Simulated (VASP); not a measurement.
# GaBiSe4 (P4/mmm) in VASP: a series of runs

The runs below take GaBiSe4 through single point, relaxation of cell and atoms, with PBE.

Program: VASP 6.6.1. These are calculated values, not measurements. Logs are shortened: lines on timing, memory, paths and dates and some standing lists are left out, and cuts for length are marked.

**1. The cell of the first run**

It takes space group P4/mmm (No. 123, tetragonal). The conventional cell has a = 5.650 Å, b = 5.650 Å, c = 5.694 Å, α = 90.00°, β = 90.00°, γ = 90.00°. Within 3.8 Å of Ga (site symmetry 4/mmm) lie 2 Se at 2.85 Å. Within 3.7 Å of Bi (site symmetry 4/mmm) lie 6 Se at 2.83 to 2.85 Å. Se (site symmetry mmm) has 2 Bi at 2.83 Å and 2 Se at 2.83 Å within 3.7 Å. Within 3.7 Å of Se (site symmetry 4/mmm) lie 4 Se at 2.83 Å and 2 Ga at 2.85 Å. Within 3.8 Å of Se (site symmetry 4/mmm) lie 2 Bi at 2.85 Å.

The cell was generated, and may not be a known phase.

**2. Single point, PBE**

INCAR reads:

```
SYSTEM = GaBiSe4
PREC = Accurate
ENCUT = 520
EDIFF = 1E-7
ISMEAR = 0
SIGMA = 0.1
LREAL = .FALSE.
LASPH = .TRUE.
NELM = 80
ALGO = Normal
ISIF = 2
LWAVE = .FALSE.
LCHARG = .TRUE.
GGA = PE
LELF = .TRUE.
LVHAR = .TRUE.
NBANDS = 35
```

KPOINTS reads:

```
regular mesh
0
G
  4 4 4
  0 0 0
```

POSCAR reads:

```
GaBiSe4
1.0
    5.6504220050      0.0000000000      0.0000000000
    0.0000000000      5.6504220050      0.0000000000
    0.0000000000      0.0000000000      5.6941536707
Ga Bi Se
1 1 4
Direct
    0.0000000000      0.0000000000      0.0000000000
    0.5000000000      0.5000000000      0.5000000000
    0.0000000000      0.5000000000      0.5000000000
    0.5000000000      0.0000000000      0.5000000000
    0.0000000000      0.0000000000      0.5000000000
    0.5000000000      0.5000000000      0.0000000000
```

Potentials or basis: VASP PAW PBE potentials, release 64 (Ga_d, Bi_d, Se).

The run is started by

```bash
$ cat potpaw_PBE.64/Ga_d/POTCAR potpaw_PBE.64/Bi_d/POTCAR potpaw_PBE.64/Se/POTCAR > POTCAR
$ mpirun -np 1 vasp_std > vasp.out
```

OUTCAR:

```text
SYSTEM = GaBiSe4
   PREC = Accurate
   ENCUT = 520
   EDIFF = 1E-7
   ISMEAR = 0
   LREAL = .FALSE.
   LASPH = .TRUE.
   NELM = 80
   ISIF = 2
   GGA = PE

 ion  position               nearest neighbor table
   1  0.000  0.000  0.000-   5 2.85   5 2.85
   2  0.500  0.500  0.500-   3 2.83   4 2.83   4 2.83   3 2.83   6 2.85   6 2.85
   3  0.000  0.500  0.500-   2 2.83   2 2.83
   4  0.500  0.000  0.500-   2 2.83   2 2.83
   5  0.000  0.000  0.500-   1 2.85   1 2.85
   6  0.500  0.500  0.000-   2 2.85   2 2.85

  LATTYP: Found a simple tetragonal cell.
 ALAT       =     5.6504220050
 C/A-ratio  =     1.0077395397

  Lattice vectors:

 A1 = (   5.6504220050,   0.0000000000,   0.0000000000)
 A2 = (   0.0000000000,   5.6504220050,   0.0000000000)
 A3 = (   0.0000000000,   0.0000000000,   5.6941536707)

Analysis of symmetry for initial positions (statically):
=====================================================================
 Subroutine PRICEL returns:
 Original cell was already a primitive cell.

 Routine SETGRP: Setting up the symmetry group for a
 simple tetragonal supercell.

 Subroutine GETGRP returns: Found 16 space group operations
 (whereof 16 operations were pure point group operations)
 out of a pool of 16 trial point group operations.

The static configuration has the point symmetry D_4h.

Analysis of symmetry for dynamics (positions and initial velocities):
=====================================================================
 Subroutine PRICEL returns:
 Original cell was already a primitive cell.

 Routine SETGRP: Setting up the symmetry group for a
 simple tetragonal supercell.

 Subroutine GETGRP returns: Found 16 space group operations
 (whereof 16 operations were pure point group operations)
 out of a pool of 16 trial point group operations.

The dynamic configuration has the point symmetry D_4h.

 Subroutine INISYM returns: Found 16 space group operations
 (whereof 16 operations are pure point group operations),
 and found     1 'primitive' translations

----------------------------------------------------------------------------------------

                                     Primitive cell

  volume of cell :     181.7988

  direct lattice vectors                    reciprocal lattice vectors
     5.650422005  0.000000000  0.000000000     0.176977932  0.000000000  0.000000000
     0.000000000  5.650422005  0.000000000     0.000000000  0.176977932  0.000000000
     0.000000000  0.000000000  5.694153671     0.000000000  0.000000000  0.175618724

  length of vectors
     5.650422005  5.650422005  5.694153671     0.176977932  0.176977932  0.175618724

  position of ions in fractional coordinates (direct lattice)
     0.000000000  0.000000000  0.000000000
     0.500000000  0.500000000  0.500000000
     0.000000000  0.500000000  0.500000000
     0.500000000  0.000000000  0.500000000
     0.000000000  0.000000000  0.500000000
     0.500000000  0.500000000  0.000000000

  ion indices of the primitive-cell ions
   primitive index   ion index
                 1           1
                 2           2
                 3           3
                 4           4
                 5           5
                 6           6

----------------------------------------------------------------------------------------

 KPOINTS: regular mesh

Automatic generation of k-mesh.
 Grid dimensions read from file:
 generate k-points for:    4    4    4

 Generating k-lattice:

  Cartesian coordinates                     Fractional coordinates (reciprocal lattice)
     0.044244483  0.000000000  0.000000000     0.250000000  0.000000000  0.000000000
     0.000000000  0.044244483  0.000000000     0.000000000  0.250000000  0.000000000
     0.000000000  0.000000000  0.043904681     0.000000000  0.000000000  0.250000000

  Length of vectors
     0.044244483  0.044244483  0.043904681

  Shift w.r.t. Gamma in fractional coordinates (k-lattice)
     0.000000000  0.000000000  0.000000000

 Subroutine IBZKPT returns following result:
 ===========================================

 Found     18 irreducible k-points:

 Following reciprocal coordinates:
            Coordinates               Weight
  0.000000  0.000000  0.000000      1.000000
  0.250000  0.000000  0.000000      4.000000
  0.500000  0.000000  0.000000      2.000000
  0.250000  0.250000  0.000000      4.000000
  0.500000  0.250000  0.000000      4.000000
  0.500000  0.500000  0.000000      1.000000
[... 10 lines left out ...]
  0.500000  0.250000  0.500000      4.000000
  0.500000  0.500000  0.500000      1.000000
   k-points           NKPTS =     18   k-points in BZ     NKDIM =     18   number of bands    NBANDS=     35
   number of dos      NEDOS =    301   number of ions     NIONS =      6
   total plane-waves  NPLWV =  74088
   dimension x,y,z NGX =    42 NGY =   42 NGZ =   42
   dimension x,y,z NGXF=    84 NGYF=   84 NGZF=   84
   ions per type =               1   1   4
[... 27 lines left out ...]
   ISMEAR =     0;   SIGMA  =   0.10  broadening in eV -4-tet -1-fermi 0-gaus
   EFERMI_NEDOS =   21; number of points for ismear=-14 and -15
   IALGO  =     38    algorithm
   IMIX   =      4    mixing-type and parameters
     AMIX     =   0.40;   BMIX     =  1.00
     AMIX_MAG =   1.60;   BMIX_MAG =  1.00
  volume/ion in A,a.u.               =      30.30       204.47
  Fermi-wavevector in a.u.,A,eV,Ry     =   1.078646  2.038345 15.830070  1.163477
  Thomas-Fermi vector in A             =   2.214590
   LORBIT       =      0    0 simple, 1 ext, 2 COOP (PROOUT), +10 PAW based schemes
   GGA     = PE    functional components
   LHFCALC =     F    Hartree Fock is set to
   AEXX    =    0.0000 exact exchange contribution
   IVDW    =     0    specifies the selected vdW correction
   LEPSILON=     F    determine dielectric tensor
   LRPA    =     F    only Hartree local field effects (RPA)
 non-spin polarized calculation
 Gauss-broadening in eV      SIGMA  =   0.10
  energy-cutoff  :      520.00
  volume of cell :      181.80
 maximum number of plane-waves:      4945
   NGX = 21   NGY = 21   NGZ = 21

 number of electron      52.0000023 magnetization

 Free energy of the ion-electron system (eV)
  ---------------------------------------------------
  ext. energy  EPLUGINS =         0.00000000
  ---------------------------------------------------
  free energy    TOTEN  =       -20.28348111 eV

  energy without entropy =      -20.26678591  energy(sigma->0) =      -20.27513351

 E-fermi :   2.5943     XC(G=0):  -8.7330

 val. band max:        2.5471671228   @ k =   0.5000   0.0000   0.2500
 cond. band min:       2.6478896792   @ k =   0.5000   0.5000   0.5000
 fundamental gap:      0.1007225564
 Fermi energy:         2.5943190278

 k-point     1 :       0.0000    0.0000    0.0000
  band No.  band energies     occupation
      1     -20.5235      2.00000
      2     -20.4812      2.00000
      3     -20.4549      2.00000
      4     -20.4200      2.00000
      5     -20.4200      2.00000
      6     -12.3139      2.00000
[... 27 lines left out ...]
     34       8.3297      0.00000
     35       8.6373      0.00000

 k-point     2 :       0.2500    0.0000    0.0000
  band No.  band energies     occupation
      1     -20.5214      2.00000
      2     -20.4815      2.00000
      3     -20.4540      2.00000
      4     -20.4202      2.00000
      5     -20.4199      2.00000
      6     -12.2826      2.00000
[... 27 lines left out ...]
     34       8.1907      0.00000
     35       9.0224      0.00000

 k-point     3 :       0.5000    0.0000    0.0000
  band No.  band energies     occupation
      1     -20.5194      2.00000
      2     -20.4818      2.00000
      3     -20.4531      2.00000
      4     -20.4204      2.00000
      5     -20.4199      2.00000
      6     -12.2620      2.00000
[... 27 lines left out ...]
     34       8.5908      0.00000
     35       8.6118      0.00000
[... 495 lines left out ...]
 k-point    17 :       0.5000    0.2500    0.5000
  band No.  band energies     occupation
      1     -20.5171      2.00000
      2     -20.4820      2.00000
      3     -20.4484      2.00000
      4     -20.4207      2.00000
      5     -20.4205      2.00000
      6     -12.2425      2.00000
[... 27 lines left out ...]
     34       6.0416      0.00000
     35      10.2022      0.00000

 k-point    18 :       0.5000    0.5000    0.5000
  band No.  band energies     occupation
      1     -20.5149      2.00000
      2     -20.4823      2.00000
      3     -20.4476      2.00000
      4     -20.4207      2.00000
      5     -20.4207      2.00000
      6     -12.2424      2.00000
[... 27 lines left out ...]
     34       5.9144      0.00000
     35       9.6448      0.00000

------------------------ aborting loop because EDIFF is reached ----------------------------------------

  FORCE on cell =-STRESS in cart. coord.  units (eV):
  Direction    XX          YY          ZZ          XY          YZ          ZX
  --------------------------------------------------------------------------------------
  -------------------------------------------------------------------------------------
  Total        0.1150950      0.1150950     -0.2507998      0.0000000     -0.0000000      0.0000000
  in kB        1.0143221      1.0143221     -2.2102777      0.0000000     -0.0000000      0.0000000
  external PRESSURE =      -0.0605445 kB  Pullay stress =       0.0000000 kB

 VOLUME and BASIS-vectors are now :
 -----------------------------------------------------------------------------
  energy-cutoff  :      520.00
  volume of cell :      181.80
      direct lattice vectors                 reciprocal lattice vectors
     5.650422005  0.000000000  0.000000000     0.176977932  0.000000000  0.000000000
     0.000000000  5.650422005  0.000000000     0.000000000  0.176977932  0.000000000
     0.000000000  0.000000000  5.694153671     0.000000000  0.000000000  0.175618724

 POSITION                                       TOTAL-FORCE (eV/Angst)
 -----------------------------------------------------------------------------------
      0.00000      0.00000      0.00000         0.000000      0.000000      0.000000
      2.82521      2.82521      2.84708         0.000000      0.000000      0.000000
      0.00000      2.82521      2.84708         0.000000      0.000000      0.000000
      2.82521      0.00000      2.84708         0.000000      0.000000      0.000000
      0.00000      0.00000      2.84708         0.000000      0.000000      0.000000
      2.82521      2.82521      0.00000         0.000000      0.000000      0.000000
 -----------------------------------------------------------------------------------
    total drift:                                0.000000     -0.000000     -0.000000

  FREE ENERGIE OF THE ION-ELECTRON SYSTEM (eV)
  ---------------------------------------------------
  free  energy   TOTEN  =       -20.2834811139 eV

  energy  without entropy=      -20.2667859067  energy(sigma->0) =      -20.27513351
```

Run time: 59 s. Hardware: 1 thread of AMD EPYC 9R45 (Zen 5), shared host; peak memory 0.29 GiB.

Results:

```
Free energy            : -20.2835 eV
Pressure               : 0.0 GPa
Band gap on the k mesh : zero (bands 26 and 27 overlap by 1.84 eV)
```

Stress tensor (GPa, compression positive):
```
 0.10  0.00  0.00
 0.00  0.10  0.00
 0.00  0.00 -0.22
```

Caveat: spin-orbit coupling is left out, which moves the levels of the heavy elements.

(Part 1 of 2 ends here.)

The gap in the log of VASP goes by the Fermi energy; the results here count the filled bands.